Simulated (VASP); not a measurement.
# ZrC (P6_3/mmc) in VASP: vibrations by perturbation theory with LDA

Aim: the vibrations by perturbation theory of ZrC with LDA.

Program: VASP 6.6.1. These are calculated values, not measurements. Logs are shortened: lines on timing, memory, paths and dates and some standing lists are left out, and cuts for length are marked.

### 1 The cell of the first run

It takes space group P6_3/mmc (No. 194, hexagonal). Conventional cell: a = 3.391 Å, b = 3.391 Å, c = 5.290 Å, α = 90.00°, β = 90.00°, γ = 120.00°. Within 3.1 Å of Zr (site symmetry -6m2) lie 6 C at 2.36 Å. Within 3.1 Å of C (site symmetry -3m) lie 6 Zr at 2.36 Å and 2 C at 2.65 Å.

### 2 Vibrations by perturbation theory, LDA

Input file INCAR:

```
SYSTEM = ZrC
ALGO     = Normal         ! electronic algorithm
EDIFF    = 1E-8           ! SCF threshold, eV
ENCUT    = 520            ! plane-wave cutoff, eV
IBRION   = 8              ! ionic algorithm
ISIF     = 2              ! what is computed and relaxed
ISMEAR   = -1             ! smearing method
LASPH    = .True.         ! aspherical terms in the spheres
LCHARG   = .False.        ! write CHGCAR
LREAL    = .False.        ! projectors in reciprocal space
LWAVE    = .False.        ! write WAVECAR
NBANDS   = 24             ! bands
NELM     = 100            ! most SCF steps
NSW      = 1              ! ionic steps
PREC     = Accurate       ! precision mode
SIGMA    = 0.3            ! smearing width, eV
```

Input file KPOINTS:

```
k-points
0
Gamma
  9 9 5
  0 0 0
```

Input file POSCAR:

```
ZrC
1.0
    3.3914762700      0.0000000000      0.0000000000
   -1.6957381400      2.9371046100      0.0000000000
    0.0000000000      0.0000000000      5.2900530000
Zr C
2 2
Direct
    0.3333333301      0.6666666701      0.2500000000
    0.6666666699      0.3333333299      0.7500000000
    0.0000000000      0.0000000000      0.0000000000
    0.0000000000      0.0000000000      0.5000000000
```

Potentials or basis: VASP PAW LDA potentials, release 64 (Zr_sv, C).

Started as:

```
cat potpaw_LDA.64/Zr_sv/POTCAR potpaw_LDA.64/C/POTCAR > POTCAR
mpirun -np 1 vasp_std > vasp.out
```

OUTCAR:

```text
SYSTEM = ZrC
   EDIFF = 1E-8
   ENCUT = 520
   IBRION = 8
   ISIF = 2
   ISMEAR = -1
   LASPH = .True.
   LREAL = .False.
   NELM = 100
   NSW = 1
   PREC = Accurate

 ion  position               nearest neighbor table
   1  0.333  0.667  0.250-   3 2.36   4 2.36   3 2.36   4 2.36   3 2.36   4 2.36   2 3.29   2 3.29
                             2 3.29   2 3.29   2 3.29   2 3.29
   2  0.667  0.333  0.750-   3 2.36   4 2.36   3 2.36   4 2.36   3 2.36   4 2.36   1 3.29   1 3.29
                             1 3.29   1 3.29   1 3.29   1 3.29
   3  0.000  0.000  0.000-   1 2.36   2 2.36   2 2.36   1 2.36   2 2.36   1 2.36
   4  0.000  0.000  0.500-   1 2.36   2 2.36   2 2.36   1 2.36   2 2.36   1 2.36

  LATTYP: Found a hexagonal cell.
 ALAT       =     3.3914762700
 C/A-ratio  =     1.5598083486

  Lattice vectors:

 A1 = (   3.3914762700,   0.0000000000,   0.0000000000)
 A2 = (  -1.6957381400,   2.9371046100,   0.0000000000)
 A3 = (   0.0000000000,   0.0000000000,   5.2900530000)

Analysis of symmetry for initial positions (statically):
=====================================================================
 Subroutine PRICEL returns:
 Original cell was already a primitive cell.

 Routine SETGRP: Setting up the symmetry group for a
 hexagonal supercell.

 Subroutine GETGRP returns: Found 24 space group operations
 (whereof 12 operations were pure point group operations)
 out of a pool of 24 trial point group operations.

The static configuration has the point symmetry D_3d.
 The point group associated with its full space group is D_6h.

Analysis of symmetry for dynamics (positions and initial velocities):
=====================================================================
 Subroutine PRICEL returns:
 Original cell was already a primitive cell.

 Routine SETGRP: Setting up the symmetry group for a
 hexagonal supercell.

 Subroutine GETGRP returns: Found 24 space group operations
 (whereof 12 operations were pure point group operations)
 out of a pool of 24 trial point group operations.

The dynamic configuration has the point symmetry D_3d.
 The point group associated with its full space group is D_6h.

 Subroutine INISYM returns: Found 24 space group operations
 (whereof 12 operations are pure point group operations),
 and found     1 'primitive' translations

----------------------------------------------------------------------------------------

                                     Primitive cell

  volume of cell :      52.6949

  direct lattice vectors                    reciprocal lattice vectors
     3.391476270  0.000000000  0.000000000     0.294856847  0.170235680  0.000000000
    -1.695738140  2.937104610  0.000000000     0.000000000  0.340471360  0.000000000
     0.000000000  0.000000000  5.290053000     0.000000000  0.000000000  0.189034023

  length of vectors
     3.391476270  3.391476276  5.290053000     0.340471360  0.340471360  0.189034023

  position of ions in fractional coordinates (direct lattice)
     0.333333330  0.666666670  0.250000000
     0.666666670  0.333333330  0.750000000
     0.000000000  0.000000000  0.000000000
     0.000000000  0.000000000  0.500000000

  ion indices of the primitive-cell ions
   primitive index   ion index
                 1           1
                 2           2
[... 127 lines left out ...]
 cond. band min:       9.6062840309   @ k =   0.1111   0.1111   0.2000
 fundamental gap:      0.0704019932
 Fermi energy:         9.5792206724

 k-point     1 :       0.0000    0.0000    0.0000
  band No.  band energies     occupation
      1     -38.4838      2.00000
      2     -38.3675      2.00000
      3     -17.1928      2.00000
      4     -16.4876      2.00000
      5     -16.4876      2.00000
      6     -16.3878      2.00000
[... 637 lines left out ...]
     23      16.7761      0.00000
     24      16.7762      0.00000

 [... further k-points ...]

------------------------ aborting loop because EDIFF is reached ----------------------------------------

  FORCE on cell =-STRESS in cart. coord.  units (eV):
  Direction    XX          YY          ZZ          XY          YZ          ZX
  --------------------------------------------------------------------------------------
  -------------------------------------------------------------------------------------
  Total       -3.7857368     -3.7857368     -2.9967592      0.0000000     -0.0000000      0.0000000
  in kB     -115.1046268   -115.1046271    -91.1159092      0.0000002     -0.0000000      0.0000000
  external PRESSURE =    -107.1083877 kB  Pullay stress =       0.0000000 kB

 VOLUME and BASIS-vectors are now :
 -----------------------------------------------------------------------------
  energy-cutoff  :      520.00
  volume of cell :       52.69
      direct lattice vectors                 reciprocal lattice vectors
     3.391476270  0.000000000  0.000000000     0.294856847  0.170235680  0.000000000
    -1.695738140  2.937104610  0.000000000     0.000000000  0.340471360  0.000000000
     0.000000000  0.000000000  5.290053000     0.000000000  0.000000000  0.189034023

 POSITION                                       TOTAL-FORCE (eV/Angst)
 -----------------------------------------------------------------------------------
     -0.00000      1.95807      1.32251         0.000000     -0.000000      0.000000
      1.69574      0.97903      3.96754        -0.000000      0.000000      0.000000
      0.00000      0.00000      0.00000         0.000000      0.000000      0.000000
      0.00000      0.00000      2.64503         0.000000      0.000000      0.000000
 -----------------------------------------------------------------------------------
    total drift:                               -0.000012      0.000007     -0.000000

  FREE ENERGIE OF THE ION-ELECTRON SYSTEM (eV)
  ---------------------------------------------------
  free  energy   TOTEN  =       -41.9388511979 eV

  energy  without entropy=      -41.6297022014  energy(sigma->0) =      -41.78427670

[... ionic steps 2 to 9 ...]

--------------------------------------- Ionic step       10  -------------------------------------------

------------------------ aborting loop because EDIFF is reached ----------------------------------------

[... ionic steps 11 to 11 ...]

--------------------------------------- Ionic step       12  -------------------------------------------

 Free energy of the ion-electron system (eV)
  ---------------------------------------------------
  ---------------------------------------------------
  free energy    TOTEN  =        -0.12040000 eV

  energy without entropy =       -0.12040000

------------------------ aborting loop because EDIFF is reached ----------------------------------------

 INTERNAL STRAIN TENSOR  FOR ION    3  DIRECTION 3   (eV/Angst):
 -----------------------------------------------------------------------------
    -0.00941  0.00000 -0.00000
     0.00000 -0.00941  0.00000
    -0.00000  0.00000  0.03163

 INTERNAL STRAIN TENSOR FOR ION    4 for displacements in x,y,z  (eV/Angst):
          X           Y           Z          XY          YZ          ZX
  --------------------------------------------------------------------------------
  x     0.00000     0.00000     0.00000     0.00000     0.00000     0.00000
  y     0.00000     0.00000     0.00000     0.00000     0.00000     0.00000
  z     0.00000     0.00000     0.00000     0.00000     0.00000     0.00000

 SECOND DERIVATIVES (NOT SYMMETRIZED)
 ------------------------------------
               1X          1Y          1Z          2X          2Y          2Z          3X          3Y          3Z          4X          4Y          4Z
  1X   -13.020237    0.000000    0.000000    0.154960   -0.000000    0.000000    6.432638   -0.000000    0.000000    6.432638   -0.000000   -0.000000
  1Y     0.000000  -13.020237    0.000000   -0.000000    0.154960    0.000000   -0.000000    6.432638   -0.000000   -0.000000    6.432638    0.000000
  1Z    -0.000000    0.000000  -16.304574    0.000000    0.000000   11.762432   -0.000000    0.000000    2.271071   -0.000000    0.000000    2.271071
  2X     0.154960   -0.000000    0.000000  -13.020237    0.000000    0.000000    6.432638   -0.000000    0.000000    6.432638   -0.000000   -0.000000
  2Y    -0.000000    0.154960    0.000000    0.000000  -13.020237    0.000000   -0.000000    6.432638   -0.000000   -0.000000    6.432638    0.000000
  2Z     0.000000    0.000000   11.762432   -0.000000    0.000000  -16.304574   -0.000000    0.000000    2.271071   -0.000000    0.000000    2.271071
  3X     6.407858   -0.000000    0.000000    6.407858   -0.000000    0.000000  -10.497031    0.000000    0.000000   -2.318685    0.000000    0.000000
  3Y    -0.000000    6.407858    0.000000   -0.000000    6.407858    0.000000    0.000000  -10.497031    0.000000    0.000000   -2.318685    0.000000
  3Z     0.000000   -0.000000    2.264537    0.000000   -0.000000    2.264537   -0.000000    0.000000   -8.831618   -0.000000    0.000000    4.302543
  4X     6.407858   -0.000000    0.000000    6.407858   -0.000000    0.000000   -2.318685    0.000000    0.000000  -10.497031    0.000000    0.000000
  4Y    -0.000000    6.407858    0.000000   -0.000000    6.407858    0.000000    0.000000   -2.318685    0.000000    0.000000  -10.497031    0.000000
  4Z    -0.000000    0.000000    2.264537   -0.000000    0.000000    2.264537    0.000000   -0.000000    4.302543   -0.000000    0.000000   -8.831618

 Eigenvectors and eigenvalues of the dynamical matrix
 ----------------------------------------------------

   1 f  =   17.182615 THz   107.961556 2PiTHz  573.150355 cm-1    71.061555 meV
             X         Y         Z           dx          dy          dz
     -0.000000  1.958070  1.322513    -0.106705    0.216763    0.000000
      1.695738  0.979035  3.967540    -0.106705    0.216763   -0.000000
      0.000000  0.000000  0.000000     0.293501   -0.596226    0.000000
      0.000000  0.000000  2.645027     0.293501   -0.596226   -0.000000
[... 71 lines left out ...]
  12 f/i=    0.010648 THz     0.066905 2PiTHz    0.355187 cm-1     0.044038 meV
             X         Y         Z           dx          dy          dz
     -0.000000  1.958070  1.322513     0.300170   -0.592896   -0.000000
      1.695738  0.979035  3.967540     0.300170   -0.592896   -0.000000
      0.000000  0.000000  0.000000     0.109129   -0.215552   -0.000000
      0.000000  0.000000  2.645027     0.109129   -0.215552   -0.000000

--------------------------------------------------------------------------------------------------------

 ELASTIC MODULI CONTR FROM IONIC RELAXATION (kBar)
 Direction    XX          YY          ZZ          XY          YZ          ZX
 --------------------------------------------------------------------------------
 XX          -0.0053      0.0053      0.0000      0.0000     -0.0000      0.0000
 YY           0.0053     -0.0053      0.0000      0.0000      0.0000      0.0000
 ZZ           0.0000      0.0000     -0.0000     -0.0000     -0.0000      0.0000
 XY           0.0000      0.0000     -0.0000     -0.0053      0.0000      0.0000
 YZ          -0.0000      0.0000     -0.0000      0.0000     -0.0000      0.0000
 ZX           0.0000      0.0000      0.0000      0.0000      0.0000      0.0000
 --------------------------------------------------------------------------------
```

Run time: 17 min. Hardware: 1 thread of Intel Xeon Platinum 8375C at 2.90GHz (Ice Lake), shared host; peak memory 0.41 GiB.

Results:

```
Highest phonon frequency at Γ : 573 cm⁻¹
```

Phonon frequencies in cm⁻¹ (negative: imaginary):
```
              q point                                frequencies
(0.000, 0.000, 0.000)  0 0 0 198 198 289 341 430 430 545 573 573
```

Caveat: the cell stands under pressure or tension, which shifts response properties; so wide a smearing shifts energies and pressures.
